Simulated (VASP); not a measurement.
# BaF2 (Fm-3m) in VASP: a series of runs

The runs below take BaF2 through single point, with PBE.

Program: VASP 6.6.1. These are calculated values, not measurements. Logs are shortened: lines on timing, memory, paths and dates and some standing lists are left out, and cuts for length are marked.

### 1 The cell of the first run

Symmetry: Fm-3m, No. 225, cubic system. Conventional cell: a = 6.246 Å, b = 6.246 Å, c = 6.246 Å, α = 90.00°, β = 90.00°, γ = 90.00°. Ba (site symmetry m-3m) has 8 F at 2.70 Å within 3.6 Å. F (site symmetry -43m) has 4 Ba at 2.70 Å and 6 F at 3.12 Å within 3.6 Å.

### 2 Single point, PBE

File INCAR:

```
ALGO = Normal
EDIFF = 1E-6
ENCUT = 600
GGA = PE
GGA_COMPAT = False
ISIF = 2
ISMEAR = 0
LASPH = True
LCHARG = False
LREAL = False
LWAVE = False
NBANDS = 19
NELM = 120
PREC = Accurate
SIGMA = 0.02
```

File KPOINTS:

```
k-points
0
Gamma
  6 6 6
```

File POSCAR:

```
BaF2
1.0
    0.0000000000      3.1228293260      3.1228293260
    3.1228293260      0.0000000000      3.1228293260
    3.1228293260      3.1228293260      0.0000000000
Ba F
1 2
Direct
    0.0000000000      0.0000000000      0.0000000000
    0.2500000000      0.2500000000      0.2500000000
    0.7500000000      0.7500000000      0.7500000000
```

Potentials or basis: VASP PAW PBE potentials, release 64 (Ba_sv, F).

On the command line:

```sh
> cat potpaw_PBE.64/Ba_sv/POTCAR potpaw_PBE.64/F/POTCAR > POTCAR
> mpirun -np 1 vasp_std > vasp.out
```

OUTCAR:

```text
EDIFF = 1E-6
   ENCUT = 600
   GGA = PE
   ISIF = 2
   ISMEAR = 0
   LASPH = True
   LREAL = False
   NELM = 120
   PREC = Accurate

 ion  position               nearest neighbor table
   1  0.000  0.000  0.000-   2 2.70   3 2.70   3 2.70   3 2.70   3 2.70   2 2.70   2 2.70   2 2.70

   2  0.250  0.250  0.250-   1 2.70   1 2.70   1 2.70   1 2.70
   3  0.750  0.750  0.750-   1 2.70   1 2.70   1 2.70   1 2.70

  LATTYP: Found a face centered cubic cell.
 ALAT       =     6.2456586520

  Lattice vectors:

 A1 = (   0.0000000000,   3.1228293260,   3.1228293260)
 A2 = (   3.1228293260,   0.0000000000,   3.1228293260)
 A3 = (   3.1228293260,   3.1228293260,   0.0000000000)

Analysis of symmetry for initial positions (statically):
=====================================================================
 Subroutine PRICEL returns:
 Original cell was already a primitive cell.

 Routine SETGRP: Setting up the symmetry group for a
 face centered cubic supercell.

 Subroutine GETGRP returns: Found 48 space group operations
 (whereof 48 operations were pure point group operations)
 out of a pool of 48 trial point group operations.

The static configuration has the point symmetry O_h .

Analysis of symmetry for dynamics (positions and initial velocities):
=====================================================================
 Subroutine PRICEL returns:
 Original cell was already a primitive cell.

 Routine SETGRP: Setting up the symmetry group for a
 face centered cubic supercell.

 Subroutine GETGRP returns: Found 48 space group operations
 (whereof 48 operations were pure point group operations)
 out of a pool of 48 trial point group operations.

The dynamic configuration has the point symmetry O_h .

 Subroutine INISYM returns: Found 48 space group operations
 (whereof 48 operations are pure point group operations),
 and found     1 'primitive' translations

----------------------------------------------------------------------------------------

                                     Primitive cell

  volume of cell :      60.9081

  direct lattice vectors                    reciprocal lattice vectors
     0.000000000  3.122829326  3.122829326    -0.160111216  0.160111216  0.160111216
     3.122829326  0.000000000  3.122829326     0.160111216 -0.160111216  0.160111216
     3.122829326  3.122829326  0.000000000     0.160111216  0.160111216 -0.160111216

  length of vectors
     4.416347586  4.416347586  4.416347586     0.277320761  0.277320761  0.277320761

  position of ions in fractional coordinates (direct lattice)
     0.000000000  0.000000000  0.000000000
     0.250000000  0.250000000  0.250000000
     0.750000000  0.750000000  0.750000000

  ion indices of the primitive-cell ions
   primitive index   ion index
                 1           1
                 2           2
                 3           3

----------------------------------------------------------------------------------------

 KPOINTS: k-points

Automatic generation of k-mesh.
 Grid dimensions read from file:
 generate k-points for:    6    6    6

 Generating k-lattice:

  Cartesian coordinates                     Fractional coordinates (reciprocal lattice)
    -0.026685203  0.026685203  0.026685203     0.166666667  0.000000000  0.000000000
     0.026685203 -0.026685203  0.026685203     0.000000000  0.166666667  0.000000000
     0.026685203  0.026685203 -0.026685203     0.000000000  0.000000000  0.166666667

  Length of vectors
     0.046220127  0.046220127  0.046220127

  Shift w.r.t. Gamma in fractional coordinates (k-lattice)
     0.000000000  0.000000000  0.000000000

 Subroutine IBZKPT returns following result:
 ===========================================

 Found     16 irreducible k-points:

 Following reciprocal coordinates:
            Coordinates               Weight
  0.000000  0.000000  0.000000      1.000000
  0.166667  0.000000  0.000000      8.000000
  0.333333  0.000000  0.000000      8.000000
  0.500000  0.000000  0.000000      4.000000
  0.166667  0.166667  0.000000      6.000000
  0.333333  0.166667  0.000000     24.000000
[... 8 lines left out ...]
 -0.333333  0.333333  0.166667     24.000000
 -0.333333  0.500000  0.166667     12.000000
   k-points           NKPTS =     16   k-points in BZ     NKDIM =     16   number of bands    NBANDS=     19
   number of dos      NEDOS =    301   number of ions     NIONS =      3
   total plane-waves  NPLWV =  46656
   dimension x,y,z NGX =    36 NGY =   36 NGZ =   36
   dimension x,y,z NGXF=    72 NGYF=   72 NGZF=   72
   ions per type =               1   2
   NGX,Y,Z   is equivalent  to a cutoff of  13.55, 13.55, 13.55 a.u.
   NGXF,Y,Z  is equivalent  to a cutoff of  27.10, 27.10, 27.10 a.u.
 SYSTEM =  unknown system
   PREC   = accura    normal or accurate (medium, high low for compatibility)
   ISTART =      0    job   : 0-new  1-cont  2-samecut
   ICHARG =      2    charge: 1-file 2-atom 10-const
   ISPIN  =      1    spin polarized calculation?
   LNONCOLLINEAR =      F non collinear calculations
   LSORBIT =      F    spin-orbit coupling
   LASPH  =      T    aspherical Exc in radial PAW
   ENCUT  =  600.0 eV  44.10 Ry    6.64 a.u.   8.82  8.82  8.82*2*pi/ulx,y,z
   NELM   =    120;   NELMIN=  2; NELMDL= -5     # of ELM steps
   EDIFF  = 0.1E-05   stopping-criterion for ELM
   LREAL  =      F    real-space projection
   EDIFFG = 0.1E-04   stopping-criterion for IOM
   NSW    =      0    number of steps for IOM
   IBRION =     -1    ionic relax: 0-MD 1-quasi-New 2-CG
   NFREE  =      0    steps in history (QN), initial steepest desc. (CG)
   ISIF   =      2    stress and relaxation
   ISYM   =      2    0-nonsym 1-usesym 2-fastsym
   POTIM  = 0.5000    time-step for ionic-motion
   TEBEG  =    0.0;   TEEND  =   0.0 temperature during run
   PSTRESS=    0.0 pullay stress
   NELECT =      24.0000    total number of electrons
   NUPDOWN=      -1.0000    fix difference up-down
   EMIN   =  10.00;   EMAX   =-10.00  energy-range for DOS
   EFERMI =   0.00;   METHOD = LEGACY
   ISMEAR =     0;   SIGMA  =   0.02  broadening in eV -4-tet -1-fermi 0-gaus
   EFERMI_NEDOS =   21; number of points for ismear=-14 and -15
   IALGO  =     38    algorithm
   IMIX   =      4    mixing-type and parameters
     AMIX     =   0.40;   BMIX     =  1.00
     AMIX_MAG =   1.60;   BMIX_MAG =  1.00
  volume/ion in A,a.u.               =      20.30       137.01
  Fermi-wavevector in a.u.,A,eV,Ry     =   1.200200  2.268049 19.598925  1.440480
  Thomas-Fermi vector in A             =   2.336042
   LORBIT       =      0    0 simple, 1 ext, 2 COOP (PROOUT), +10 PAW based schemes
   GGA     = PE    functional components
   LHFCALC =     F    Hartree Fock is set to
   AEXX    =    0.0000 exact exchange contribution
   IVDW    =     0    specifies the selected vdW correction
   LEPSILON=     F    determine dielectric tensor
   LRPA    =     F    only Hartree local field effects (RPA)
 non-spin polarized calculation
 Gauss-broadening in eV      SIGMA  =   0.02
  energy-cutoff  :      600.00
  volume of cell :       60.91
 maximum number of plane-waves:      2085
   NGX = 17   NGY = 17   NGZ = 17

 number of electron      24.0000013 magnetization

 Free energy of the ion-electron system (eV)
  ---------------------------------------------------
  ext. energy  EPLUGINS =         0.00000000
  ---------------------------------------------------
  free energy    TOTEN  =       -17.12810919 eV

  energy without entropy =      -17.12810919  energy(sigma->0) =      -17.12810919

 E-fermi :  -1.9633     XC(G=0):  -8.6005

 val. band max:       -2.1696375196   @ k =  -0.1667   0.1667   0.0000
 cond. band min:       4.5080045597   @ k =   0.0000   0.0000   0.0000
 fundamental gap:      6.6776420792
 Fermi energy:        -1.9633287781

 k-point     1 :       0.0000    0.0000    0.0000
  band No.  band energies     occupation
      1     -25.3186      2.00000
      2     -21.0592      2.00000
      3     -21.0379      2.00000
      4     -10.1857      2.00000
      5     -10.1857      2.00000
      6     -10.1857      2.00000
[... 11 lines left out ...]
     18       9.0510      0.00000
     19      13.1378      0.00000

 k-point     2 :       0.1667    0.0000    0.0000
  band No.  band energies     occupation
      1     -25.2742      2.00000
      2     -21.0983      2.00000
      3     -21.0781      2.00000
      4     -10.2289      2.00000
      5     -10.2231      2.00000
      6     -10.2231      2.00000
[... 11 lines left out ...]
     18       9.0784      0.00000
     19      12.1018      0.00000

 k-point     3 :       0.3333    0.0000    0.0000
  band No.  band energies     occupation
      1     -25.1813      2.00000
      2     -21.2210      2.00000
      3     -21.1190      2.00000
      4     -10.3036      2.00000
      5     -10.2952      2.00000
      6     -10.2952      2.00000
[... 11 lines left out ...]
     18       9.1738      0.00000
     19      11.1617      0.00000

 k-point     4 :       0.5000    0.0000    0.0000
  band No.  band energies     occupation
      1     -25.1325      2.00000
      2     -21.2858      2.00000
      3     -21.1386      2.00000
      4     -10.3358      2.00000
      5     -10.3300      2.00000
      6     -10.3300      2.00000
[... 231 lines left out ...]
     18      10.0658      0.00000
     19      12.1131      0.00000

 k-point    15 :      -0.3333    0.3333    0.1667
  band No.  band energies     occupation
      1     -25.0841      2.00000
      2     -21.2719      2.00000
      3     -21.2348      2.00000
      4     -10.5024      2.00000
      5     -10.3022      2.00000
      6     -10.3015      2.00000
[... 11 lines left out ...]
     18      11.0525      0.00000
     19      11.6297      0.00000

 k-point    16 :      -0.3333    0.5000    0.1667
  band No.  band energies     occupation
      1     -25.0676      2.00000
      2     -21.3119      2.00000
      3     -21.2217      2.00000
      4     -10.5531      2.00000
      5     -10.4167      2.00000
      6     -10.1672      2.00000
[... 11 lines left out ...]
     18      12.0593      0.00000
     19      12.2863      0.00000

------------------------ aborting loop because EDIFF is reached ----------------------------------------

  FORCE on cell =-STRESS in cart. coord.  units (eV):
  Direction    XX          YY          ZZ          XY          YZ          ZX
  --------------------------------------------------------------------------------------
  -------------------------------------------------------------------------------------
  Total        0.3505572      0.3505572      0.3505572      0.0000000     -0.0000000      0.0000000
  in kB        9.2213548      9.2213548      9.2213548      0.0000000     -0.0000000      0.0000000
  external PRESSURE =       9.2213548 kB  Pullay stress =       0.0000000 kB

 VOLUME and BASIS-vectors are now :
 -----------------------------------------------------------------------------
  energy-cutoff  :      600.00
  volume of cell :       60.91
      direct lattice vectors                 reciprocal lattice vectors
     0.000000000  3.122829326  3.122829326    -0.160111216  0.160111216  0.160111216
     3.122829326  0.000000000  3.122829326     0.160111216 -0.160111216  0.160111216
     3.122829326  3.122829326  0.000000000     0.160111216  0.160111216 -0.160111216

 POSITION                                       TOTAL-FORCE (eV/Angst)
 -----------------------------------------------------------------------------------
      0.00000      0.00000      0.00000         0.000000     -0.000000     -0.000000
      1.56141      1.56141      1.56141         0.000000      0.000000      0.000000
      4.68424      4.68424      4.68424        -0.000000     -0.000000      0.000000
 -----------------------------------------------------------------------------------
    total drift:                                0.000000      0.000000      0.000000

  FREE ENERGIE OF THE ION-ELECTRON SYSTEM (eV)
  ---------------------------------------------------
  free  energy   TOTEN  =       -17.1281091868 eV

  energy  without entropy=      -17.1281091868  energy(sigma->0) =      -17.12810919
```

Run time: 29 s. Hardware: 1 thread of AMD EPYC 7R43 (Zen 3), shared host; peak memory 0.17 GiB.

What came out:

```yaml
Free_energy: -17.1281 eV
Pressure: 0.9 GPa
Band_gap_on_the_k_mesh: 6.68 eV (least direct gap 6.74 eV)
```

Caveat: spin-orbit coupling is left out, which moves the levels of the heavy elements.

### 3 Single point, PBE

File INCAR:

```
SYSTEM = BaF2
ALGO = Normal ; EDIFF = 1E-6
ENCUT = 600 ; GGA = PE
GGA_COMPAT = .False. ; ISIF = 2
ISMEAR = 0 ; LASPH = .True.
LCHARG = .False. ; LREAL = .False.
LWAVE = .False. ; NBANDS = 19
NELM = 120 ; PREC = Accurate
SIGMA = 0.02
```

File KPOINTS:

```
k-points
0
Gamma
  6 6 6
  0 0 0
```

POSCAR is that of step 2.

Potentials or basis: VASP PAW PBE potentials, release 64 (Ba_sv, F).

On the command line:

```sh
> cat potpaw_PBE.64/Ba_sv/POTCAR potpaw_PBE.64/F/POTCAR > POTCAR
> mpirun -np 1 vasp_std > vasp.out
```

It took 27 s on 1 thread of AMD EPYC 7R43 (Zen 3), shared host; peak memory 0.17 GiB.

The run converged. Its results:

```
Free energy            : -17.1281 eV
Pressure               : 0.9 GPa
Band gap on the k mesh : 6.68 eV (least direct gap 6.74 eV)
```

Levels at points of the mesh, in eV from the valence-band top:
```tsv
k point	band 8	band 9	band 10	band 11	band 12	band 13	band 14	band 15	band 16	band 17
(0.00, 0.00, 0.00)	-1.42	-1.42	-0.06	-0.06	-0.06	6.68	9.11	9.11	11.22	11.22
(0.50, 0.00, 0.00)	-1.03	-0.63	-0.34	-0.16	-0.16	8.98	9.09	9.09	9.71	11.42
(0.50, 0.50, 0.00)	-0.33	-0.33	-0.32	-0.32	-0.10	7.21	8.90	10.54	11.78	11.78
```

Caveat: spin-orbit coupling is left out, which moves the levels of the heavy elements.
